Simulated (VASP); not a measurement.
# Si2Mo (I4/mmm) in VASP: a series of runs, part 2 of 3

VASP 6.6.1. Earlier steps stand in the parts before.

## 3. Relaxation of shape and atoms at fixed volume, PBE+D4 (13.72 Å³/atom)

File INCAR:

```
SYSTEM = Si2Mo
ALGO = Normal ; EDIFF = 1E-6
EDIFFG = -0.01 ; ENCUT = 600
GGA = PE ; IBRION = 2
ISIF = 4 ; ISMEAR = 0
IVDW = 13 ; LASPH = .TRUE.
LCHARG = .FALSE. ; LREAL = .FALSE.
LWAVE = .FALSE. ; NELM = 100
NSW = 60 ; PREC = Accurate
SIGMA = 0.05
```

File KPOINTS:

```
k-points
0
G
  10 10 10
  0 0 0
```

File POSCAR:

```
Si2Mo
1.0
   -1.6142519546      1.6142519546      3.9485569433
    1.6142519546     -1.6142519546      3.9485569433
    1.6142519546      1.6142519546     -3.9485569433
Si Mo
2 1
Direct
    0.3352095753      0.3352095753      0.0000000000
    0.6647904247      0.6647904247      0.0000000000
    0.0000000000      0.0000000000      0.0000000000
```

Potentials or basis: VASP PAW PBE potentials, release 64 (Si, Mo_sv).

Command:

```bash
$ cat potpaw_PBE.64/Si/POTCAR potpaw_PBE.64/Mo_sv/POTCAR > POTCAR
$ mpirun -np 1 vasp_std > vasp.out
```

OUTCAR:

```text
SYSTEM = Si2Mo
   EDIFF = 1E-6
   EDIFFG = -0.01
   ENCUT = 600
   GGA = PE
   IBRION = 2
   ISIF = 4
   ISMEAR = 0
   IVDW = 13
   LASPH = .TRUE.
   LREAL = .FALSE.
   NELM = 100
   NSW = 60
   PREC = Accurate

 ion  position               nearest neighbor table
   1  0.335  0.335  0.000-   2 2.60   3 2.63   3 2.63   3 2.63   3 2.63   3 2.65   2 2.65   2 2.65
                             2 2.65   2 2.65
   2  0.665  0.665  0.000-   1 2.60   3 2.63   3 2.63   3 2.63   3 2.63   3 2.65   1 2.65   1 2.65
                             1 2.65   1 2.65
   3  0.000  0.000  0.000-   2 2.63   2 2.63   2 2.63   1 2.63   2 2.63   1 2.63   1 2.63   1 2.63
                             1 2.65   2 2.65

  LATTYP: Found a body centered tetragonal cell.
 ALAT       =     3.2285039092
 C/A-ratio  =     2.4460598806

  Lattice vectors:

 A1 = (  -1.6142519546,   1.6142519546,   3.9485569433)
 A2 = (   1.6142519546,  -1.6142519546,   3.9485569433)
 A3 = (   1.6142519546,   1.6142519546,  -3.9485569433)

Analysis of symmetry for initial positions (statically):
=====================================================================
 Subroutine PRICEL returns:
 Original cell was already a primitive cell.

 Routine SETGRP: Setting up the symmetry group for a
 body centered tetragonal supercell.

 Subroutine GETGRP returns: Found 16 space group operations
 (whereof 16 operations were pure point group operations)
 out of a pool of 16 trial point group operations.

The static configuration has the point symmetry D_4h.

Analysis of symmetry for dynamics (positions and initial velocities):
=====================================================================
 Subroutine PRICEL returns:
 Original cell was already a primitive cell.

 Routine SETGRP: Setting up the symmetry group for a
 body centered tetragonal supercell.

 Subroutine GETGRP returns: Found 16 space group operations
 (whereof 16 operations were pure point group operations)
 out of a pool of 16 trial point group operations.

The dynamic configuration has the point symmetry D_4h.

 Subroutine INISYM returns: Found 16 space group operations
 (whereof 16 operations are pure point group operations),
 and found     1 'primitive' translations

----------------------------------------------------------------------------------------

                                     Primitive cell

  volume of cell :      41.1567

  direct lattice vectors                    reciprocal lattice vectors
    -1.614251955  1.614251955  3.948556943     0.000000000  0.309740991  0.126628540
     1.614251955 -1.614251955  3.948556943     0.309740991  0.000000000  0.126628540
     1.614251955  1.614251955 -3.948556943     0.309740991  0.309740991  0.000000000

  length of vectors
     4.560999965  4.560999965  4.560999965     0.334625565  0.334625565  0.438039910

  position of ions in fractional coordinates (direct lattice)
     0.335209575  0.335209575  0.000000000
     0.664790425  0.664790425  0.000000000
     0.000000000  0.000000000  0.000000000

  ion indices of the primitive-cell ions
   primitive index   ion index
                 1           1
                 2           2
                 3           3

----------------------------------------------------------------------------------------

 KPOINTS: k-points

Automatic generation of k-mesh.
 Grid dimensions read from file:
 generate k-points for:   10   10   10

 Generating k-lattice:

  Cartesian coordinates                     Fractional coordinates (reciprocal lattice)
     0.000000000  0.030974099  0.012662854     0.100000000  0.000000000 -0.000000000
     0.030974099  0.000000000  0.012662854     0.000000000  0.100000000 -0.000000000
     0.030974099  0.030974099  0.000000000     0.000000000  0.000000000  0.100000000

  Length of vectors
     0.033462556  0.033462556  0.043803991

  Shift w.r.t. Gamma in fractional coordinates (k-lattice)
     0.000000000  0.000000000  0.000000000

 Subroutine IBZKPT returns following result:
 ===========================================

 Found    102 irreducible k-points:

 Following reciprocal coordinates:
            Coordinates               Weight
  0.000000  0.000000  0.000000      1.000000
  0.100000 -0.000000  0.000000      8.000000
  0.200000 -0.000000  0.000000      8.000000
  0.300000  0.000000  0.000000      8.000000
  0.400000  0.000000 -0.000000      8.000000
  0.500000  0.000000 -0.000000      4.000000
[... 16 lines left out ...]
  0.300000  0.300000  0.000000      8.000000
  0.400000  0.300000  0.000000     16.000000
 [... further k-points ...]
   k-points           NKPTS =    102   k-points in BZ     NKDIM =    102   number of bands    NBANDS=     15
   number of dos      NEDOS =    301   number of ions     NIONS =      3
   total plane-waves  NPLWV =  46656
   dimension x,y,z NGX =    36 NGY =   36 NGZ =   36
   dimension x,y,z NGXF=    72 NGYF=   72 NGZF=   72
   ions per type =               2   1
   NGX,Y,Z   is equivalent  to a cutoff of  13.12, 13.12, 13.12 a.u.
   NGXF,Y,Z  is equivalent  to a cutoff of  26.24, 26.24, 26.24 a.u.
 SYSTEM =  Si2Mo
   PREC   = accura    normal or accurate (medium, high low for compatibility)
   ISTART =      0    job   : 0-new  1-cont  2-samecut
   ICHARG =      2    charge: 1-file 2-atom 10-const
   ISPIN  =      1    spin polarized calculation?
   LNONCOLLINEAR =      F non collinear calculations
   LSORBIT =      F    spin-orbit coupling
   LASPH  =      T    aspherical Exc in radial PAW
   ENCUT  =  600.0 eV  44.10 Ry    6.64 a.u.   9.11  9.11  9.11*2*pi/ulx,y,z
   NELM   =    100;   NELMIN=  2; NELMDL= -5     # of ELM steps
   EDIFF  = 0.1E-05   stopping-criterion for ELM
   LREAL  =      F    real-space projection
   EDIFFG = -.1E-01   stopping-criterion for IOM
   NSW    =     60    number of steps for IOM
   IBRION =      2    ionic relax: 0-MD 1-quasi-New 2-CG
   NFREE  =      1    steps in history (QN), initial steepest desc. (CG)
   ISIF   =      4    stress and relaxation
   ISYM   =      2    0-nonsym 1-usesym 2-fastsym
   POTIM  = 0.5000    time-step for ionic-motion
   TEBEG  =    0.0;   TEEND  =   0.0 temperature during run
   PSTRESS=    0.0 pullay stress
   NELECT =      22.0000    total number of electrons
   NUPDOWN=      -1.0000    fix difference up-down
   EMIN   =  10.00;   EMAX   =-10.00  energy-range for DOS
   EFERMI =   0.00;   METHOD = LEGACY
   ISMEAR =     0;   SIGMA  =   0.05  broadening in eV -4-tet -1-fermi 0-gaus
   EFERMI_NEDOS =   21; number of points for ismear=-14 and -15
   IALGO  =     38    algorithm
   IMIX   =      4    mixing-type and parameters
     AMIX     =   0.40;   BMIX     =  1.00
     AMIX_MAG =   1.60;   BMIX_MAG =  1.00
  volume/ion in A,a.u.               =      13.72        92.58
  Fermi-wavevector in a.u.,A,eV,Ry     =   1.328624  2.510735 24.017567  1.765241
  Thomas-Fermi vector in A             =   2.457847
   LORBIT       =      0    0 simple, 1 ext, 2 COOP (PROOUT), +10 PAW based schemes
   GGA     = PE    functional components
   LHFCALC =     F    Hartree Fock is set to
   AEXX    =    0.0000 exact exchange contribution
   IVDW    =    13    specifies the selected vdW correction
   LEPSILON=     F    determine dielectric tensor
   LRPA    =     F    only Hartree local field effects (RPA)
 conjugate gradient relaxation of ions
 non-spin polarized calculation
 Gauss-broadening in eV      SIGMA  =   0.05
  energy-cutoff  :      600.00
  volume of cell :       41.16
 maximum number of plane-waves:      1397
   NGX = 19   NGY = 19   NGZ = 19

--------------------------------------- Ionic step        1  -------------------------------------------

 number of electron      22.0000000 magnetization

 Free energy of the ion-electron system (eV)
  ---------------------------------------------------
  ext. energy  EPLUGINS =         0.00000000
  ---------------------------------------------------
  free energy    TOTEN  =       -23.25896774 eV

  energy without entropy =      -23.25851909  energy(sigma->0) =      -23.25874341

------------------------ aborting loop because EDIFF is reached ----------------------------------------

  DFT-D4 for vdW energy calculation

  Edisp (eV):   -1.62294
[... 237 lines left out ...]
--------------------------------------- Ionic step        7  -------------------------------------------

 number of electron      22.0000000 magnetization

 Free energy of the ion-electron system (eV)
  ---------------------------------------------------
  ext. energy  EPLUGINS =         0.00000000
  ---------------------------------------------------
  free energy    TOTEN  =       -23.25903678 eV

  energy without entropy =      -23.25858880  energy(sigma->0) =      -23.25881279

 E-fermi :  11.8312     XC(G=0): -12.3197

 val. band max:       11.8023033944   @ k =  -0.2000  -0.3000   0.2000
 cond. band min:      11.9597323963   @ k =  -0.4000   0.4000   0.4000
 fundamental gap:      0.1574290019
 Fermi energy:        11.8312235045

 k-point     1 :       0.0000    0.0000    0.0000
  band No.  band energies     occupation
      1     -48.8244      2.00000
      2     -22.9597      2.00000
      3     -22.8990      2.00000
      4     -22.8990      2.00000
      5      -1.3186      2.00000
      6       5.6693      2.00000
      7       8.5037      2.00000
      8       8.9755      2.00000
      9       9.3630      2.00000
     10       9.3630      2.00000
     11      12.2611      0.00000
     12      14.9293      0.00000
     13      15.2105      0.00000
     14      15.3273      0.00000
[... 401 lines left out ...]
      2     -23.0863      2.00000
      3     -23.0234      2.00000
      4     -22.9294      2.00000
      5       2.6578      2.00000
      6       3.7261      2.00000
      7       6.3205      2.00000
      8       8.1265      2.00000
      9       8.9709      2.00000
     10       9.7197      2.00000
     11      10.0506      2.00000
     12      12.4354      0.00000
     13      13.3882      0.00000
     14      15.1426      0.00000
     15      16.7393      0.00000

 [... further k-points ...]

------------------------ aborting loop because EDIFF is reached ----------------------------------------

  DFT-D4 for vdW energy calculation

  Edisp (eV):   -1.62303
[... 26 lines left out ...]
  FREE ENERGIE OF THE ION-ELECTRON SYSTEM (eV)
  ---------------------------------------------------
  free  energy   TOTEN  =       -24.8820626897 eV

  energy  without entropy=      -24.8816147076  energy(sigma->0) =      -24.88183870

 reached required accuracy - stopping structural energy minimisation
```

OSZICAR:

```text
N       E                     dE             d eps       ncg     rms          rms(c)
DAV:   1     0.134897215305E+03    0.13490E+03   -0.12392E+04  3060   0.155E+03
DAV:   2    -0.206311949378E+02   -0.15553E+03   -0.15364E+03  3739   0.357E+02
DAV:   3    -0.241601456011E+02   -0.35290E+01   -0.34857E+01  4124   0.478E+01
[... 40 lines left out ...]
       N       E                     dE             d eps       ncg     rms          rms(c)
DAV:   1    -0.232590550448E+02   -0.30478E-04   -0.10606E-03  3564   0.282E-01    0.238E-02
DAV:   2    -0.232590405531E+02    0.14492E-04   -0.42695E-05  3683   0.503E-02    0.125E-02
DAV:   3    -0.232590371151E+02    0.34380E-05   -0.97708E-06  3739   0.240E-02    0.440E-03
DAV:   4    -0.232590367835E+02    0.33155E-06   -0.13105E-06  1817   0.896E-03
   7 F= -.24882063E+02 E0= -.24881839E+02  d E =-.107423E-04
```

CONTCAR:

```text
Si2Mo
   1.00000000000000
    -1.6149393444904365    1.6149393444904365    3.9451962963601890
     1.6149393444904365   -1.6149393444904365    3.9451962963601890
     1.6149393444904365    1.6149393444904365   -3.9451962963601890
  Si              Mo
     2     1
Direct
     0.3354868459358146    0.3354868459358146    0.0000000000000000
     0.6645131540641853    0.6645131540641853    0.0000000000000000
     0.0000000000000000    0.0000000000000000    0.0000000000000000

  0.00000000E+00  0.00000000E+00  0.00000000E+00
  0.00000000E+00  0.00000000E+00  0.00000000E+00
  0.00000000E+00  0.00000000E+00  0.00000000E+00
```

It took 2.5 min on 1 thread of Intel Xeon Platinum 8488C (Sapphire Rapids), shared host; peak memory 0.25 GiB.

Results:

| Property | Result |
| --- | --- |
| Free energy | -24.8821 eV |
| Energy gained by relaxing | 0.1 meV/atom |
| Ionic steps | 7 |
| Pressure after relaxing | -7.8 GPa |
| Band gap on the k mesh | zero (bands 11 and 12 overlap by 0.92 eV) |
| Dispersion energy per atom | -0.541 eV |

The path:
```tsv
step	energy change (eV)	largest force (eV/Å)	pressure (GPa)	volume (Å³)
1	0.0000	0.0423	-7.86	41.16
2	-0.0001	0.0030	-7.79	41.16
3	-0.0001	0.0111	-7.80	41.16
4	-0.0001	0.0119	-7.81	41.16
5	-0.0001	0.0269	-7.84	41.16
6	-0.0001	0.0126	-7.80	41.16
7	-0.0002	0.0012	-7.80	41.16
```

Final structure:
```yaml
crystal:
  lattice:
    - [-1.61494, 1.61494, 3.94520]
    - [1.61494, -1.61494, 3.94520]
    - [1.61494, 1.61494, -3.94520]
  atoms:
    - { symbol: Si, position: [0.33549, 0.33549, 0.00000] }
    - { symbol: Si, position: [0.66451, 0.66451, 0.00000] }
    - { symbol: Mo, position: [0.00000, 0.00000, 0.00000] }
```

(Part 2 of 3 ends here.)

The gap in the log of VASP goes by the Fermi energy; the results here count the filled bands.